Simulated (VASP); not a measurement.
Set up this calculation in VASP 6.6.1, as the native input.

- Task: relaxation of cell and atoms
- Functional: PBEsol
- Potentials or basis: VASP PAW PBE potentials, release 64 (In_d, Sb)
- Cutoff: 500 eV
- k mesh: 10 × 10 × 10
- Occupations: gaussian, width 0.1 eV
- Spin: no spin polarisation
- Dipole correction: no
- Further INCAR settings: ALGO = Normal; EDIFF = 1e-07; IBRION = 2; EDIFFG = -0.002; NSW = 100; ISIF = 3

The structure of InSb lies in POSCAR:

```
InSb
1.0
    0.0000000000      3.2395000000      3.2395000000
    3.2395000000      0.0000000000      3.2395000000
    3.2395000000      3.2395000000      0.0000000000
In Sb
1 1
Direct
    0.0000000000      0.0000000000      0.0000000000
    0.2500000000      0.2500000000      0.2500000000
```

These files were run (other wordings do the same):

INCAR

```
SYSTEM = InSb
ALGO     = Normal         ! electronic algorithm
EDIFF    = 1E-7           ! SCF threshold, eV
EDIFFG   = -0.002         ! ionic threshold
ENCUT    = 500            ! plane-wave cutoff, eV
GGA      = PS             ! functional
GGA_COMPAT= .False.      
IBRION   = 2              ! ionic algorithm
ISIF     = 3              ! what is computed and relaxed
ISMEAR   = 0              ! smearing method
LASPH    = .True.         ! aspherical terms in the spheres
LCHARG   = .False.        ! write CHGCAR
LREAL    = .False.        ! projectors in reciprocal space
LWAVE    = .False.        ! write WAVECAR
NELM     = 120            ! most SCF steps
NELMIN   = 4            
NSW      = 100            ! ionic steps
PREC     = Accurate       ! precision mode
SIGMA    = 0.1            ! smearing width, eV
```

KPOINTS

```
k-points
0
Gamma
  10 10 10
  0 0 0
```

Potentials or basis: VASP PAW PBE potentials, release 64 (In_d, Sb).

Run with:

```console
$ cat potpaw_PBE.64/In_d/POTCAR potpaw_PBE.64/Sb/POTCAR > POTCAR
$ mpirun -np 1 vasp_std > vasp.out
```

Results of the run:

| Item | Value |
| --- | --- |
| Relaxed volume | 34.65 Å³/atom |
| Relaxed cell | a = 4.610 Å, b = 4.610 Å, c = 4.610 Å, α = 60.00°, β = 60.00°, γ = 60.00° |
| Space group after relaxing (to 0.1 Å) | F-43m (No. 216) |
| Energy gained by relaxing | 1.7 meV/atom |
| Ionic steps | 3 |
| Pressure after relaxing | 0.0 GPa |
| Band gap on the k mesh | zero (filled and empty bands touch) |

Caveat: semilocal functionals underestimate gaps, and a narrow one can read as zero; the PAW data sets were made with another functional, which shifts forces and pressure a little; spin-orbit coupling is left out, which moves the levels of the heavy elements.

Run time: 79 s on 1 thread of Intel(R) Xeon(R) Platinum 8259CL CPU @ 2.50GHz (Skylake/Cascade Lake), on a shared host, peak memory 0.24 GiB.
